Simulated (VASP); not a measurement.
# GaN (zincblende type) (F-43m) in VASP: single point with PBE

Aim: the single point of GaN (zincblende type) with PBE.

Program: VASP 6.6.1. These are calculated values, not measurements. Logs are shortened: lines on timing, memory, paths and dates and some standing lists are left out, and cuts for length are marked.

## 1. The cell of the first run

The structure is cubic, space group F-43m (No. 216). Conventional cell: a = 4.548 Å, b = 4.548 Å, c = 4.548 Å, α = 90.00°, β = 90.00°, γ = 90.00°. Within 2.6 Å of Ga (site symmetry -43m) lie 4 N at 1.97 Å. N (site symmetry -43m) has 4 Ga at 1.97 Å within 2.6 Å.

## 2. Single point, PBE

POSCAR reads:

```
GaN
1.0
    0.0000000000      2.2742483027      2.2742483027
    2.2742483027      0.0000000000      2.2742483027
    2.2742483027      2.2742483027      0.0000000000
Ga N
1 1
Direct
    0.0000000000      0.0000000000      0.0000000000
    0.2500000000      0.2500000000      0.2500000000
```

INCAR.step1 reads:

```
  ALGO = Normal
  EDIFF = 1E-6
  ENCUT = 520
  GGA = PE
  GGA_COMPAT = F
  ISIF = 2
  ISMEAR = -1
  LASPH = T
  LCHARG = T
  LORBIT = 11
  LREAL = F
  LWAVE = F
  NBANDS = 16
  NEDOS = 2001
  NELM = 120
  PREC = Accurate
  SIGMA = 0.05
```

KPOINTS.step1 reads:

```
k-points
0
Gamma
  17 17 17
```

INCAR.step2 reads:

```
  ALGO = Normal
  EDIFF = 1E-6
  ENCUT = 520
  GGA = PE
  GGA_COMPAT = F
  ICHARG = 11
  ISIF = 2
  ISMEAR = -5
  LASPH = T
  LCHARG = F
  LORBIT = 11
  LREAL = F
  LWAVE = F
  NEDOS = 2001
  NELM = 120
  PREC = Accurate
  SIGMA = 0.05
```

KPOINTS.step2 reads:

```
k-points
0
Gamma
  26 26 26
```

Potentials or basis: VASP PAW PBE potentials, release 64 (Ga_d, N).

Started as:

```console
> cat potpaw_PBE.64/Ga_d/POTCAR potpaw_PBE.64/N/POTCAR > POTCAR
> cp INCAR.step1 INCAR
> cp KPOINTS.step1 KPOINTS
> mpirun -np 1 vasp_std > vasp.out
> cp INCAR.step2 INCAR
> cp KPOINTS.step2 KPOINTS
> mpirun -np 1 vasp_std > vasp.out
```

OUTCAR:

```text
EDIFF = 1E-6
   ENCUT = 520
   GGA = PE
   ICHARG = 11
   ISIF = 2
   ISMEAR = -5
   LASPH = T
   LORBIT = 11
   LREAL = F
   NELM = 120
   PREC = Accurate

 ion  position               nearest neighbor table
   1  0.000  0.000  0.000-   2 1.97   2 1.97   2 1.97   2 1.97
   2  0.250  0.250  0.250-   1 1.97   1 1.97   1 1.97   1 1.97

  LATTYP: Found a face centered cubic cell.
 ALAT       =     4.5484966054

  Lattice vectors:

 A1 = (   0.0000000000,   2.2742483027,   2.2742483027)
 A2 = (   2.2742483027,   0.0000000000,   2.2742483027)
 A3 = (   2.2742483027,   2.2742483027,   0.0000000000)

Analysis of symmetry for initial positions (statically):
=====================================================================
 Subroutine PRICEL returns:
 Original cell was already a primitive cell.

 Routine SETGRP: Setting up the symmetry group for a
 face centered cubic supercell.

 Subroutine GETGRP returns: Found 24 space group operations
 (whereof 24 operations were pure point group operations)
 out of a pool of 48 trial point group operations.

The static configuration has the point symmetry T_d .

Analysis of symmetry for dynamics (positions and initial velocities):
=====================================================================
 Subroutine PRICEL returns:
 Original cell was already a primitive cell.

 Routine SETGRP: Setting up the symmetry group for a
 face centered cubic supercell.

 Subroutine GETGRP returns: Found 24 space group operations
 (whereof 24 operations were pure point group operations)
 out of a pool of 48 trial point group operations.

The dynamic configuration has the point symmetry T_d .

 Subroutine INISYM returns: Found 24 space group operations
 (whereof 24 operations are pure point group operations),
 and found     1 'primitive' translations

----------------------------------------------------------------------------------------

                                     Primitive cell

  volume of cell :      23.5258

  direct lattice vectors                    reciprocal lattice vectors
     0.000000000  2.274248303  2.274248303    -0.219852863  0.219852863  0.219852863
     2.274248303  0.000000000  2.274248303     0.219852863 -0.219852863  0.219852863
     2.274248303  2.274248303  0.000000000     0.219852863  0.219852863 -0.219852863

  length of vectors
     3.216272794  3.216272794  3.216272794     0.380796329  0.380796329  0.380796329

  position of ions in fractional coordinates (direct lattice)
     0.000000000  0.000000000  0.000000000
     0.250000000  0.250000000  0.250000000

  ion indices of the primitive-cell ions
   primitive index   ion index
                 1           1
                 2           2

----------------------------------------------------------------------------------------

 KPOINTS: k-points

Automatic generation of k-mesh.
 Grid dimensions read from file:
 generate k-points for:   26   26   26

 Generating k-lattice:

  Cartesian coordinates                     Fractional coordinates (reciprocal lattice)
    -0.008455879  0.008455879  0.008455879     0.038461538  0.000000000  0.000000000
     0.008455879 -0.008455879  0.008455879     0.000000000  0.038461538  0.000000000
     0.008455879  0.008455879 -0.008455879     0.000000000  0.000000000  0.038461538

  Length of vectors
     0.014646013  0.014646013  0.014646013

  Shift w.r.t. Gamma in fractional coordinates (k-lattice)
     0.000000000  0.000000000  0.000000000

 TETIRR: Found   2360 inequivalent tetrahedra from   105456

 Subroutine IBZKPT returns following result:
 ===========================================

 Found    511 irreducible k-points:

 Following reciprocal coordinates:
            Coordinates               Weight
  0.000000  0.000000  0.000000      1.000000
  0.038462  0.000000  0.000000      8.000000
  0.076923  0.000000  0.000000      8.000000
  0.115385  0.000000  0.000000      8.000000
  0.153846  0.000000  0.000000      8.000000
  0.192308  0.000000  0.000000      8.000000
[... 16 lines left out ...]
  0.346154  0.038462  0.000000     24.000000
  0.384615  0.038462  0.000000     24.000000
 [... further k-points ...]
   k-points           NKPTS =    511   k-points in BZ     NKDIM =    511   number of bands    NBANDS=     13
   number of dos      NEDOS =   2001   number of ions     NIONS =      2
   total plane-waves  NPLWV =  13824
   dimension x,y,z NGX =    24 NGY =   24 NGZ =   24
   dimension x,y,z NGXF=    48 NGYF=   48 NGZF=   48
   ions per type =               1   1
   NGX,Y,Z   is equivalent  to a cutoff of  12.41, 12.41, 12.41 a.u.
   NGXF,Y,Z  is equivalent  to a cutoff of  24.81, 24.81, 24.81 a.u.
 SYSTEM =  unknown system
   PREC   = accura    normal or accurate (medium, high low for compatibility)
   ISTART =      0    job   : 0-new  1-cont  2-samecut
   ICHARG =     11    charge: 1-file 2-atom 10-const
   ISPIN  =      1    spin polarized calculation?
   LNONCOLLINEAR =      F non collinear calculations
   LSORBIT =      F    spin-orbit coupling
   LASPH  =      T    aspherical Exc in radial PAW
   ENCUT  =  520.0 eV  38.22 Ry    6.18 a.u.   5.98  5.98  5.98*2*pi/ulx,y,z
   NELM   =    120;   NELMIN=  2; NELMDL=  0     # of ELM steps
   EDIFF  = 0.1E-05   stopping-criterion for ELM
   LREAL  =      F    real-space projection
   EDIFFG = 0.1E-04   stopping-criterion for IOM
   NSW    =      0    number of steps for IOM
   IBRION =     -1    ionic relax: 0-MD 1-quasi-New 2-CG
   NFREE  =      0    steps in history (QN), initial steepest desc. (CG)
   ISIF   =      2    stress and relaxation
   ISYM   =      2    0-nonsym 1-usesym 2-fastsym
   POTIM  = 0.5000    time-step for ionic-motion
   TEBEG  =    0.0;   TEEND  =   0.0 temperature during run
   PSTRESS=    0.0 pullay stress
   NELECT =      18.0000    total number of electrons
   NUPDOWN=      -1.0000    fix difference up-down
   EMIN   =  10.00;   EMAX   =-10.00  energy-range for DOS
   EFERMI =   0.00;   METHOD = LEGACY
   ISMEAR =    -5;   SIGMA  =   0.05  broadening in eV -4-tet -1-fermi 0-gaus
   EFERMI_NEDOS =   21; number of points for ismear=-14 and -15
   IALGO  =     38    algorithm
   IMIX   =      4    mixing-type and parameters
     AMIX     =   0.40;   BMIX     =  1.00
     AMIX_MAG =   1.60;   BMIX_MAG =  1.00
  volume/ion in A,a.u.               =      11.76        79.38
  Fermi-wavevector in a.u.,A,eV,Ry     =   1.497331  2.829545 30.504260  2.242000
  Thomas-Fermi vector in A             =   2.609233
   LORBIT       =     11    0 simple, 1 ext, 2 COOP (PROOUT), +10 PAW based schemes
   GGA     = PE    functional components
   LHFCALC =     F    Hartree Fock is set to
   AEXX    =    0.0000 exact exchange contribution
   IVDW    =     0    specifies the selected vdW correction
   LEPSILON=     F    determine dielectric tensor
   LRPA    =     F    only Hartree local field effects (RPA)
 non-spin polarized calculation
 Fermi weights with tetrahedron method with Bloechl corrections
  energy-cutoff  :      520.00
  volume of cell :       23.53
 maximum number of plane-waves:       647

 number of electron      17.9999986 magnetization

 Free energy of the ion-electron system (eV)
  ---------------------------------------------------
  ext. energy  EPLUGINS =         0.00000000
  ---------------------------------------------------
  free energy    TOTEN  =       -12.15221939 eV

  energy without entropy =      -12.15221939  energy(sigma->0) =      -12.15221939

 E-fermi :   4.9860     XC(G=0): -11.5206

 val. band max:        4.9859834285   @ k =   0.0000   0.0000   0.0000
 cond. band min:       6.5319867014   @ k =   0.0000   0.0000   0.0000
 fundamental gap:      1.5460032730
 Fermi energy:         4.9859804397

 k-point     1 :       0.0000    0.0000    0.0000
  band No.  band energies     occupation
      1     -10.7176      2.00000
      2      -8.4363      2.00000
      3      -8.4363      2.00000
      4      -8.4363      2.00000
      5      -8.1408      2.00000
      6      -8.1408      2.00000
      7       4.9860      2.00000
      8       4.9860      2.00000
      9       4.9860      2.00000
     10       6.5320      0.00000
     11      15.1108      0.00000
     12      15.1108      0.00000
     13      15.1108      0.00000

 k-point     2 :       0.0385    0.0000    0.0000
  band No.  band energies     occupation
      1     -10.7019      2.00000
      2      -8.4343      2.00000
      3      -8.4343      2.00000
      4      -8.4307      2.00000
      5      -8.1410      2.00000
      6      -8.1410      2.00000
      7       4.7539      2.00000
      8       4.9701      2.00000
      9       4.9701      2.00000
     10       6.7299      0.00000
     11      15.0241      0.00000
     12      15.1366      0.00000
     13      15.1366      0.00000

 k-point     3 :       0.0769    0.0000    0.0000
  band No.  band energies     occupation
      1     -10.6553      2.00000
      2      -8.4287      2.00000
      3      -8.4287      2.00000
      4      -8.4130      2.00000
      5      -8.1415      2.00000
      6      -8.1415      2.00000
      7       4.2404      2.00000
      8       4.9238      2.00000
      9       4.9238      2.00000
     10       7.1410      0.00000
     11      14.7946      0.00000
     12      15.2091      0.00000
     13      15.2091      0.00000

 k-point     4 :       0.1154    0.0000    0.0000
  band No.  band energies     occupation
      1     -10.5817      2.00000
      2      -8.4199      2.00000
      3      -8.4199      2.00000
      4      -8.3801      2.00000
      5      -8.1421      2.00000
      6      -8.1421      2.00000
      7       3.6176      2.00000
      8       4.8513      2.00000
      9       4.8513      2.00000
     10       7.5923      0.00000
     11      14.4891      0.00000
     12      15.3126      0.00000
     13      15.3126      0.00000

 k-point     5 :       0.1538    0.0000    0.0000
  band No.  band energies     occupation
      1     -10.4868      2.00000
      2      -8.4089      2.00000
      3      -8.4089      2.00000
      4      -8.3268      2.00000
      5      -8.1422      2.00000
      6      -8.1422      2.00000
      7       2.9435      2.00000
      8       4.7585      2.00000
      9       4.7585      2.00000
     10       8.0248      0.00000
     11      14.1736      0.00000
     12      15.4237      0.00000
     13      15.4237      0.00000
[... 257 lines left out ...]
 k-point    22 :       0.3077    0.0385    0.0000
  band No.  band energies     occupation
      1     -10.0972      2.00000
      2      -8.3705      2.00000
      3      -8.3647      2.00000
      4      -8.1411      2.00000
      5      -8.1220      2.00000
      6      -7.8409      2.00000
      7       0.3822      2.00000
      8       4.2439      2.00000
      9       4.3567      2.00000
     10       9.2092      0.00000
     11      13.4600      0.00000
     12      15.4074      0.00000
     13      15.6009      0.00000

 k-point    23 :       0.3462    0.0385    0.0000
  band No.  band energies     occupation
      1     -10.0224      2.00000
      2      -8.3639      2.00000
      3      -8.3587      2.00000
      4      -8.1323      2.00000
      5      -8.1149      2.00000
      6      -7.6259      2.00000
      7      -0.2612      2.00000
      8       4.1571      2.00000
      9       4.2460      2.00000
     10       9.3553      0.00000
     11      13.4291      0.00000
     12      15.3394      0.00000
     13      15.5305      0.00000

 k-point    24 :       0.3846    0.0385    0.0000
  band No.  band energies     occupation
      1      -9.9667      2.00000
      2      -8.3596      2.00000
      3      -8.3550      2.00000
      4      -8.1229      2.00000
      5      -8.1077      2.00000
      6      -7.3917      2.00000
      7      -0.8411      2.00000
      8       4.0893      2.00000
      9       4.1468      2.00000
     10       9.4463      0.00000
     11      13.4320      0.00000
     12      15.2753      0.00000
     13      15.4441      0.00000

 [... further k-points ...]
[... 5 lines left out ...]
  --------------------------------------------------------------------------------------
  -------------------------------------------------------------------------------------
  Total       -0.1110420     -0.1110420     -0.1110420     -0.0000000     -0.0000000     -0.0000000
  in kB       -7.5623079     -7.5623079     -7.5623079     -0.0000000     -0.0000000     -0.0000000
  external PRESSURE =      -7.5623079 kB  Pullay stress =       0.0000000 kB

 VOLUME and BASIS-vectors are now :
 -----------------------------------------------------------------------------
  energy-cutoff  :      520.00
  volume of cell :       23.53
      direct lattice vectors                 reciprocal lattice vectors
     0.000000000  2.274248303  2.274248303    -0.219852863  0.219852863  0.219852863
     2.274248303  0.000000000  2.274248303     0.219852863 -0.219852863  0.219852863
     2.274248303  2.274248303  0.000000000     0.219852863  0.219852863 -0.219852863

 POSITION                                       TOTAL-FORCE (eV/Angst)
 -----------------------------------------------------------------------------------
      0.00000      0.00000      0.00000         0.000000      0.000000     -0.000000
      1.13712      1.13712      1.13712        -0.000000     -0.000000      0.000000
 -----------------------------------------------------------------------------------
    total drift:                                0.000002      0.000002      0.000001

  FREE ENERGIE OF THE ION-ELECTRON SYSTEM (eV)
  ---------------------------------------------------
  free  energy   TOTEN  =       -12.1522193882 eV

  energy  without entropy=      -12.1522193882  energy(sigma->0) =      -12.15221939

 total charge

# of ion       s       p       d       tot
------------------------------------------
    1        0.786   0.867  10.161  11.814
    2        1.226   2.496   0.000   3.721
--------------------------------------------------
tot          2.012   3.362  10.161  15.535
```

Run time: 53 s. Hardware: 1 thread of Intel Xeon 8481C, shared host; peak memory 0.28 GiB.

Results:

```
Valence electrons inside the program's atomic spheres : Ga 11.81; N 3.72
```
